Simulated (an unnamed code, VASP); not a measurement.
# WSe2 in VASP and in the unnamed code

Contents of INCAR:

```
SYSTEM = WSe2
PREC = Accurate
ENCUT = 520
EDIFF = 1E-7
ISMEAR = -1
SIGMA = 0.02
LREAL = .FALSE.
LASPH = .TRUE.
NELM = 100
ALGO = Normal
ISIF = 2
LWAVE = .FALSE.
LCHARG = .FALSE.
LDIPOL = .TRUE.
IDIPOL = 3
DIPOL = 0.5 0.5 0.288
GGA = PE
NBANDS = 20
```

Contents of KPOINTS:

```
Automatic mesh
0
G
  12 12 1
  0 0 0
```

The input POSCAR:

```
WSe2
1.0
    3.2812780424      0.0000000000      0.0000000000
   -1.6406390212      2.8416701416      0.0000000000
    0.0000000000      0.0000000000     31.2377754424
W Se
1 2
Direct
    0.3333333333      0.6666666667      0.2881127056
    0.6666666667      0.3333333333      0.3416588454
    0.6666666667      0.3333333333      0.2345665658
```

Input for the unnamed code:

```yaml
crystal:
  lattice:
    - [3.2812780424, 0.0, 0.0]
    - [-1.6406390212, 2.8416701416, 0.0]
    - [0.0, 0.0, 31.2377754424]
  atoms:
    - { symbol: W, position: [0.3333333333, 0.6666666667, 0.2881127056] }
    - { symbol: Se, position: [0.6666666667, 0.3333333333, 0.3416588454] }
    - { symbol: Se, position: [0.6666666667, 0.3333333333, 0.2345665658] }
  periodic: [true, true, false]
kpoints:
  mp_grid: { grid: [12, 12, 1] }
  band_path:
    path: [[0.0, 0.0, 0.0], [0.5, 0.0, 0.0], [0.3333333333, 0.3333333333, 0.0]]
    npoints: 1
hamiltonian:
  xc: pbe
scf:
  occupations: { method: fermi_dirac, width: 0.02 }
  n_extra_bands: 4
output:
  forces: true
  stress: true
  eigenvalues: true
  write_density: true
  write_potential: true
  elf: true
  volumetric_format: npy
```

Change from the starting cell: hydrostatic strain -1.0%.

Alike in both runs: task single point; functional PBE; k mesh 12 × 12 × 1; occupations fermi-dirac, width 0.02 eV; no spin polarisation.

```csv
,VASP,unnamed code
version,VASP 6.6.1,unnamed code
potentials or method,"VASP PAW PBE potentials, release 64 (W_sv, Se)","plane waves, PAW"
plane-wave cutoff (eV),520,420
valence electrons in the cell,26,46
```

The unnamed code gave:

| Property | Result |
| --- | --- |
| gap on the k mesh at the Fermi level (eV) | 1.66 |
| rms of the force components (eV/Å) | 0.167 |

What did VASP give for the same quantities?

gap on the k mesh at the Fermi level (eV): 1.66; rms of the force components (eV/Å): 0.190.

Atom by atom the forces differ by 0.023 eV/Å (rms over components). With one functional, cell and mesh, what is left measures potentials, basis and numerics. VASP's potentials hold 26 valence electrons a cell and the unnamed code's 46, so a difference there can come from the potentials and not from the codes. The unnamed code's warnings: xc potential rough in thin density.

Neither program's run includes spin-orbit coupling.

Time and hardware:

|  | VASP | unnamed code |
| --- | --- | --- |
| wall time | not given | 6.1 s |
| run on | 1 core | 2 threads |
| processor | Intel Xeon Platinum 8259CL (Skylake/Cascade Lake) | AMD EPYC 7R13 (Zen 3) |
| launch command | `mpirun -np 1 vasp_std > vasp.out` | `dft run input.yaml --threads 2 --pin off --max-ram 18432MiB --backend cpu --events-out ev --progress --plain --runs-dir out` |

Each time is that of a single run on a host shared with other jobs, which can slow it. A run may also have computed things that aren't shown. The unnamed code was a development build.
